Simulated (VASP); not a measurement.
# DyY2O in VASP: further runs

The runs below take DyY2O through single point, with PBE.

All numbers are computed with VASP 6.6.1; they aren't measurements. Logs are shortened: lines on timing, memory, paths and dates and some standing lists are left out, and cuts for length are marked.

## (1) The cell of the first run

Symmetry: Immm, No. 71, orthorhombic system. The conventional cell has a = 3.309 Å, b = 6.343 Å, c = 9.694 Å, α = 90.00°, β = 90.00°, γ = 90.00°. Within 3.1 Å of Y (site symmetry mm2) lie 2 O at 2.32 Å. Within 4.4 Å of Dy (site symmetry mmm) lie 2 Dy at 3.31 Å and 8 Y at 3.56 to 3.62 Å and 4 O at 3.58 Å. Within 3.1 Å of O (site symmetry mmm) lie 4 Y at 2.32 Å.

The cell was generated, and may not be a known phase.

## (2) Single point, PBE

INCAR

```
SYSTEM = DyY2O
ALGO = Normal ; EDIFF = 1E-6
ENCUT = 600 ; GGA = PE
GGA_COMPAT = .FALSE. ; ISIF = 2
ISMEAR = 0 ; LASPH = .TRUE.
LCHARG = .FALSE. ; LMAXMIX = 6
LREAL = .FALSE. ; LWAVE = .FALSE.
NBANDS = 26 ; NELM = 200
PREC = Accurate ; SIGMA = 0.2
```

KPOINTS

```
k-points
0
G
  6 6 6
  0 0 0
```

POSCAR

```
DyY2O
1.0
   -1.6544955294      3.1716577676      4.8472069218
    1.6544955294     -3.1716577676      4.8472069218
    1.6544955294      3.1716577676     -4.8472069218
Y Dy O
2 1 1
Direct
    0.1677417670      0.1677417670      0.0000000000
    0.8322582330      0.8322582330      0.0000000000
    0.5000000000      0.0000000000      0.5000000000
    0.0000000000      0.5000000000      0.5000000000
```

Potentials or basis: VASP PAW PBE potentials, release 64 (Y_sv, Dy_3, O), 4f in core.

Run with:

```bash
cat potpaw_PBE.64/Y_sv/POTCAR potpaw_PBE.64/Dy_3/POTCAR potpaw_PBE.64/O/POTCAR > POTCAR
mpirun -np 1 vasp_std > vasp.out
```

OUTCAR:

```text
SYSTEM = DyY2O
   EDIFF = 1E-6
   ENCUT = 600
   GGA = PE
   ISIF = 2
   ISMEAR = 0
   LASPH = .TRUE.
   LREAL = .FALSE.
   NELM = 200
   PREC = Accurate

 ion  position               nearest neighbor table
   1  0.168  0.168  0.000-   4 2.32   4 2.32   2 3.25   3 3.56   3 3.56   3 3.62   3 3.62   2 3.92
                             2 3.92   2 3.92   2 3.92
   2  0.832  0.832  0.000-   4 2.32   4 2.32   1 3.25   3 3.56   3 3.56   3 3.62   3 3.62   1 3.92
                             1 3.92   1 3.92   1 3.92
   3  0.500  0.000  0.500-   1 3.56   2 3.56   1 3.56   2 3.56   1 3.62   2 3.62   1 3.62   2 3.62

   4  0.000  0.500  0.500-   1 2.32   2 2.32   1 2.32   2 2.32

  LATTYP: Found a body centered orthorhombic cell.
 ALAT       =     3.3089910588
 B/A-ratio  =     1.9169938578
 C/A-ratio  =     2.9297189600

  Lattice vectors:

 A1 = (  -1.6544955294,   3.1716577676,   4.8472069218)
 A2 = (   1.6544955294,  -3.1716577676,   4.8472069218)
 A3 = (   1.6544955294,   3.1716577676,  -4.8472069218)

Analysis of symmetry for initial positions (statically):
=====================================================================
 Subroutine PRICEL returns:
 Original cell was already a primitive cell.

 Routine SETGRP: Setting up the symmetry group for a
 body centered orthorhombic supercell.

 Subroutine GETGRP returns: Found  8 space group operations
 (whereof  8 operations were pure point group operations)
 out of a pool of  8 trial point group operations.

The static configuration has the point symmetry D_2h.

Analysis of symmetry for dynamics (positions and initial velocities):
=====================================================================
 Subroutine PRICEL returns:
 Original cell was already a primitive cell.

 Routine SETGRP: Setting up the symmetry group for a
 body centered orthorhombic supercell.

 Subroutine GETGRP returns: Found  8 space group operations
 (whereof  8 operations were pure point group operations)
 out of a pool of  8 trial point group operations.

The dynamic configuration has the point symmetry D_2h.

 Subroutine INISYM returns: Found  8 space group operations
 (whereof  8 operations are pure point group operations),
 and found     1 'primitive' translations

----------------------------------------------------------------------------------------

[... 88 lines left out ...]
   ISTART =      0    job   : 0-new  1-cont  2-samecut
   ICHARG =      2    charge: 1-file 2-atom 10-const
   ISPIN  =      1    spin polarized calculation?
   LNONCOLLINEAR =      F non collinear calculations
   LSORBIT =      F    spin-orbit coupling
   LASPH  =      T    aspherical Exc in radial PAW
   ENCUT  =  600.0 eV  44.10 Ry    6.64 a.u.  12.03 12.03 12.03*2*pi/ulx,y,z
   NELM   =    200;   NELMIN=  2; NELMDL= -5     # of ELM steps
   EDIFF  = 0.1E-05   stopping-criterion for ELM
   LREAL  =      F    real-space projection
   EDIFFG = 0.1E-04   stopping-criterion for IOM
   NSW    =      0    number of steps for IOM
   IBRION =     -1    ionic relax: 0-MD 1-quasi-New 2-CG
   NFREE  =      0    steps in history (QN), initial steepest desc. (CG)
   ISIF   =      2    stress and relaxation
   ISYM   =      2    0-nonsym 1-usesym 2-fastsym
   POTIM  = 0.5000    time-step for ionic-motion
   TEBEG  =    0.0;   TEEND  =   0.0 temperature during run
   PSTRESS=    0.0 pullay stress
   NELECT =      37.0000    total number of electrons
   NUPDOWN=      -1.0000    fix difference up-down
   EMIN   =  10.00;   EMAX   =-10.00  energy-range for DOS
   EFERMI =   0.00;   METHOD = LEGACY
   ISMEAR =     0;   SIGMA  =   0.20  broadening in eV -4-tet -1-fermi 0-gaus
   EFERMI_NEDOS =   21; number of points for ismear=-14 and -15
   IALGO  =     38    algorithm
   IMIX   =      4    mixing-type and parameters
     AMIX     =   0.40;   BMIX     =  1.00
     AMIX_MAG =   1.60;   BMIX_MAG =  1.00
  volume/ion in A,a.u.               =      25.44       171.65
  Fermi-wavevector in a.u.,A,eV,Ry     =   1.168533  2.208207 18.578333  1.365469
  Thomas-Fermi vector in A             =   2.305018
   LORBIT       =      0    0 simple, 1 ext, 2 COOP (PROOUT), +10 PAW based schemes
   GGA     = PE    functional components
   LHFCALC =     F    Hartree Fock is set to
   AEXX    =    0.0000 exact exchange contribution
   IVDW    =     0    specifies the selected vdW correction
   LEPSILON=     F    determine dielectric tensor
   LRPA    =     F    only Hartree local field effects (RPA)
 non-spin polarized calculation
 Gauss-broadening in eV      SIGMA  =   0.20
  energy-cutoff  :      600.00
  volume of cell :      101.74
 maximum number of plane-waves:      3446
   NGX = 25   NGY = 25   NGZ = 25

 number of electron      37.0000002 magnetization

 Free energy of the ion-electron system (eV)
  ---------------------------------------------------
  ext. energy  EPLUGINS =         0.00000000
  ---------------------------------------------------
  free energy    TOTEN  =       -26.55844864 eV

  energy without entropy =      -26.45183447  energy(sigma->0) =      -26.50514156

 E-fermi :   3.5752     XC(G=0):  -9.7516

 val. band max:        3.5676815098   @ k =   0.5000   0.5000   0.0000
 cond. band min:       3.5909337332   @ k =   0.0000   0.1667  -0.0000
 fundamental gap:      0.0232522234
 Fermi energy:         3.5752207586

 k-point     1 :       0.0000    0.0000    0.0000
  band No.  band energies     occupation
      1     -39.2838      2.00000
      2     -39.2277      2.00000
      3     -20.2940      2.00000
      4     -20.0786      2.00000
      5     -19.9243      2.00000
      6     -19.7770      2.00000
[... 685 lines left out ...]
     25       6.5654      0.00000
     26       7.5722      0.00000

 [... further k-points ...]
[... 5 lines left out ...]
  --------------------------------------------------------------------------------------
  -------------------------------------------------------------------------------------
  Total       -0.2898100      0.4099429      0.1877084      0.0000000      0.0000000      0.0000000
  in kB       -4.5637356      6.4555083      2.9559069      0.0000000      0.0000000      0.0000000
  external PRESSURE =       1.6158932 kB  Pullay stress =       0.0000000 kB

 VOLUME and BASIS-vectors are now :
 -----------------------------------------------------------------------------
  energy-cutoff  :      600.00
  volume of cell :      101.74
      direct lattice vectors                 reciprocal lattice vectors
    -1.654495529  3.171657768  4.847206922     0.000000000  0.157646265  0.103152188
     1.654495529 -3.171657768  4.847206922     0.302206921  0.000000000  0.103152188
     1.654495529  3.171657768 -4.847206922     0.302206921  0.157646265  0.000000000

 POSITION                                       TOTAL-FORCE (eV/Angst)
 -----------------------------------------------------------------------------------
      0.00000      0.00000      1.62616        -0.000000     -0.000000      0.012807
      0.00000      0.00000      8.06826        -0.000000      0.000000     -0.012807
      0.00000      3.17166      0.00000         0.000000     -0.000000      0.000000
      1.65450      0.00000      0.00000         0.000000     -0.000000      0.000000
 -----------------------------------------------------------------------------------
    total drift:                               -0.000000      0.000000      0.000000

  FREE ENERGIE OF THE ION-ELECTRON SYSTEM (eV)
  ---------------------------------------------------
  free  energy   TOTEN  =       -26.5584486436 eV

  energy  without entropy=      -26.4518344679  energy(sigma->0) =      -26.50514156
```

Run time: 2.2 min. Hardware: 1 thread of Intel Xeon Platinum 8488C (Sapphire Rapids), shared host; peak memory 0.42 GiB.

What came out:

```yaml
Free_energy: -26.5584 eV
Pressure: 0.2 GPa
Largest_force: 0.013 eV/Å
Band_gap_on_the_k_mesh: zero (an odd number of electrons rules out a gap without spin polarisation)
```

Forces on the atoms (eV/Å):
```
Y    0.000  0.000  0.013
Y    0.000  0.000 -0.013
Dy   0.000  0.000  0.000
O    0.000  0.000  0.000
```

Stress tensor (GPa, compression positive):
```
-0.46  0.00  0.00
 0.00  0.65  0.00
 0.00  0.00  0.30
```

Caveat: spin-orbit coupling is left out, which moves the levels of the heavy elements; the 4f electrons are frozen in the core, so they carry no moment and show no levels; an odd number of electrons without spin polarisation forces a metal; a magnetic or distorted state may lie lower; the run has no spin polarisation. With open d or f shells a metallic result of PBE can be an artefact of self-interaction; +U or a hybrid may open a gap.

## (3) Single point, PBE

This run uses another cell than the first one, of 23.29 Å³/atom.

INCAR

```
SYSTEM = DyY2O
PREC     = Accurate       ! precision mode
ENCUT    = 600            ! plane-wave cutoff, eV
EDIFF    = 1E-6           ! SCF threshold, eV
ISMEAR   = 0              ! smearing method
SIGMA    = 0.2            ! smearing width, eV
LREAL    = .FALSE.        ! projectors in reciprocal space
LASPH    = .TRUE.         ! aspherical terms in the spheres
NELM     = 200            ! most SCF steps
ALGO     = Normal         ! electronic algorithm
ISIF     = 2              ! what is computed and relaxed
LWAVE    = .FALSE.        ! write WAVECAR
LCHARG   = .FALSE.        ! write CHGCAR
GGA      = PE             ! functional
NBANDS   = 26             ! bands
GGA_COMPAT= .FALSE.      
LMAXMIX  = 6              ! l up to which the mixer works
```

KPOINTS

```
Automatic mesh
0
G
  6 4 4
  0 0 0
```

POSCAR

```
DyY2O
1.0
    3.5616007222     -0.2558319792     -0.0025171206
   -1.2046274574      6.0569671273      0.1916034511
   -0.1427737784     -2.0483246610      4.3146045451
Y Dy O
2 1 1
Direct
    0.3532761375      0.6943542990      0.3467913712
    0.6467238625      0.3056457010      0.6532086288
    0.0000000000      0.0000000000      0.0000000000
    0.0000000000      0.0000000000      0.5000000000
```

Potentials or basis: VASP PAW PBE potentials, release 64 (Y_sv, Dy_3, O), 4f in core.

Run with:

```bash
cat potpaw_PBE.64/Y_sv/POTCAR potpaw_PBE.64/Dy_3/POTCAR potpaw_PBE.64/O/POTCAR > POTCAR
mpirun -np 1 vasp_std > vasp.out
```

It took 1.9 min on 1 thread of Intel Xeon Platinum 8488C (Sapphire Rapids), shared host; peak memory 0.36 GiB.

It converged, with:

```yaml
Free_energy: -27.9905 eV
Pressure: 0.3 GPa
Largest_force: 0.061 eV/Å
Band_gap_on_the_k_mesh: zero (an odd number of electrons rules out a gap without spin polarisation)
```

Forces in eV/Å, atoms in the order of the input:
```
Y   -0.015 -0.057 -0.016
Y    0.015  0.057  0.016
Dy   0.000  0.000  0.000
O    0.000  0.000  0.000
```

Stress tensor (GPa, compression positive):
```
 0.63 -0.29 -0.13
-0.29  0.22  0.00
-0.13  0.00  0.15
```

Levels at points of the mesh, in eV from the Fermi level:
| k point | band 14 | band 15 | band 16 | band 17 | band 18 | band 19 | band 20 | band 21 | band 22 | band 23 |
| --- | --- | --- | --- | --- | --- | --- | --- | --- | --- | --- |
| (0.00, 0.00, 0.00) | -5.28 | -4.67 | -4.02 | -0.92 | -0.39 | 1.05 | 1.42 | 1.47 | 1.68 | 1.86 |
| (0.50, 0.00, 0.00) | -5.20 | -4.62 | -1.62 | -1.10 | -0.94 | -0.33 | 0.05 | 0.93 | 1.96 | 2.72 |
| (0.00, 0.50, 0.00) | -5.31 | -4.66 | -2.70 | -2.03 | -1.22 | 0.81 | 0.83 | 0.89 | 2.06 | 2.89 |
| (0.50, 0.50, 0.00) | -5.20 | -4.62 | -1.64 | -1.09 | -0.94 | -0.29 | 0.24 | 0.88 | 1.59 | 2.67 |
| (0.00, 0.00, 0.50) | -5.98 | -5.48 | -2.01 | -1.26 | -0.89 | 0.07 | 0.88 | 1.80 | 1.90 | 2.29 |
| (0.50, 0.00, 0.50) | -5.96 | -5.41 | -0.93 | -0.35 | -0.22 | 0.18 | 0.61 | 0.72 | 0.98 | 3.16 |
| (0.00, 0.50, 0.50) | -5.98 | -5.48 | -2.01 | -1.26 | -0.90 | 0.08 | 0.87 | 1.80 | 1.90 | 2.28 |
| (0.50, 0.50, 0.50) | -5.96 | -5.41 | -0.93 | -0.35 | -0.22 | 0.18 | 0.61 | 0.72 | 0.98 | 3.16 |

Caveat: spin-orbit coupling is left out, which moves the levels of the heavy elements; the 4f electrons are frozen in the core, so they carry no moment and show no levels; an odd number of electrons without spin polarisation forces a metal; a magnetic or distorted state may lie lower; the run has no spin polarisation.

## (4) Single point, PBE

This run uses another cell than the first one, of 23.29 Å³/atom.

INCAR

```
SYSTEM = DyY2O
ALGO     = Normal         ! electronic algorithm
EDIFF    = 1E-6           ! SCF threshold, eV
ENCUT    = 600            ! plane-wave cutoff, eV
GGA      = PE             ! functional
GGA_COMPAT= .FALSE.      
ISIF     = 2              ! what is computed and relaxed
ISMEAR   = 0              ! smearing method
LASPH    = .TRUE.         ! aspherical terms in the spheres
LCHARG   = .TRUE.         ! write CHGCAR
LELF     = .TRUE.         ! ELF
LMAXMIX  = 6              ! l up to which the mixer works
LREAL    = .FALSE.        ! projectors in reciprocal space
LVHAR    = .TRUE.       
LWAVE    = .FALSE.        ! write WAVECAR
NBANDS   = 26             ! bands
NELM     = 200            ! most SCF steps
PREC     = Accurate       ! precision mode
SIGMA    = 0.1            ! smearing width, eV
```

KPOINTS

```
k-points
0
G
  4 4 6
  0 0 0
```

POSCAR

```
DyY2O
1.0
    5.6986572835     -2.3891332450      0.0000000000
    5.6986572835      2.3891332450      0.0000000000
   -1.0244726466      0.0000000000      3.4206595619
Y Dy O
2 1 1
Direct
    0.3471771495      0.3471771495      0.3532761375
    0.6528228505      0.6528228505      0.6467238625
    0.0000000000      0.0000000000      0.0000000000
    0.5000000000      0.5000000000      0.0000000000
```

Run with:

```bash
cat potpaw_PBE.64/Y_sv/POTCAR potpaw_PBE.64/Dy_3/POTCAR potpaw_PBE.64/O/POTCAR > POTCAR
mpirun -np 1 vasp_std > vasp.out
```

Run time: 1.9 min. Hardware: 1 thread of Intel Xeon Platinum 8488C (Sapphire Rapids), shared host; peak memory 0.35 GiB.

The run converged. Its results:

- Free energy: -27.9587 eV
- Pressure: 0.3 GPa
- Largest force: 0.063 eV/Å
- Band gap on the k mesh: zero (an odd number of electrons rules out a gap without spin polarisation)

Forces on the atoms (eV/Å):
```
Y   -0.052  0.000 -0.035
Y    0.052  0.000  0.035
Dy   0.000  0.000  0.000
O    0.000  0.000  0.000
```

Stress tensor (GPa, compression positive):
```
 0.48  0.00 -0.36
 0.00  0.09  0.00
-0.36  0.00  0.40
```

Levels at points of the mesh, in eV from the Fermi level:
| k point | band 15 | band 16 | band 17 | band 18 | band 19 | band 20 | band 21 | band 22 |
| --- | --- | --- | --- | --- | --- | --- | --- | --- |
| (0.00, 0.00, 0.00) | -4.66 | -4.01 | -0.91 | -0.38 | 1.06 | 1.42 | 1.48 | 1.69 |
| (0.50, 0.00, 0.00) | -5.47 | -1.99 | -1.25 | -0.89 | 0.08 | 0.88 | 1.81 | 1.91 |
| (0.50, 0.50, 0.00) | -4.65 | -2.69 | -2.02 | -1.21 | 0.82 | 0.83 | 0.90 | 2.07 |
| (0.00, 0.00, 0.50) | -4.61 | -1.61 | -1.09 | -0.93 | -0.32 | 0.06 | 0.94 | 1.96 |
| (0.50, 0.00, 0.50) | -5.41 | -0.92 | -0.35 | -0.21 | 0.19 | 0.62 | 0.73 | 0.99 |
| (0.50, 0.50, 0.50) | -4.61 | -1.63 | -1.08 | -0.93 | -0.29 | 0.25 | 0.89 | 1.60 |

Caveat: spin-orbit coupling is left out, which moves the levels of the heavy elements; the 4f electrons are frozen in the core, so they carry no moment and show no levels; an odd number of electrons without spin polarisation forces a metal; a magnetic or distorted state may lie lower; the run has no spin polarisation. With open d or f shells a metallic result of PBE can be an artefact of self-interaction; +U or a hybrid may open a gap.

## (5) Summary

| cell | k mesh | smearing | gap on the mesh (eV) | pressure (GPa) | largest force (eV/Å) |
| --- | --- | --- | --- | --- | --- |
| a = 6.024 Å, angles 148.1, 116.5, 72.9°, 4 atoms, atomic positions A | 6 × 6 × 6 | gaussian 0.2 eV | none | 0.2 | 0.01 |
| a = 3.571, b = 6.179, c = 4.778 Å, angles 112.7, 90.0, 105.4°, 4 atoms, atomic positions B | 6 × 4 × 4 | gaussian 0.2 eV | none | 0.3 | 0.06 |
| a = 6.179, b = 6.179, c = 3.571 Å, angles 105.3, 105.3, 45.5°, 4 atoms, atomic positions C | 4 × 4 × 6 | gaussian 0.1 eV | none | 0.3 | 0.06 |

Alike in all rows: task single point; level PBE; potentials or basis VASP PAW PBE potentials, release 64 (Y_sv, Dy_3, O), 4f in core; no spin polarisation; cutoff (eV) 600.

Caveats: spin-orbit coupling is left out, which moves the levels of the heavy elements; the 4f electrons are frozen in the core, so they carry no moment and show no levels; an odd number of electrons without spin polarisation forces a metal; a magnetic or distorted state may lie lower; the run has no spin polarisation.

Total energies depend on the potentials used, so only differences within one code and one set of settings carry meaning.

The gap in the log of VASP goes by the Fermi energy; the results here count the filled bands.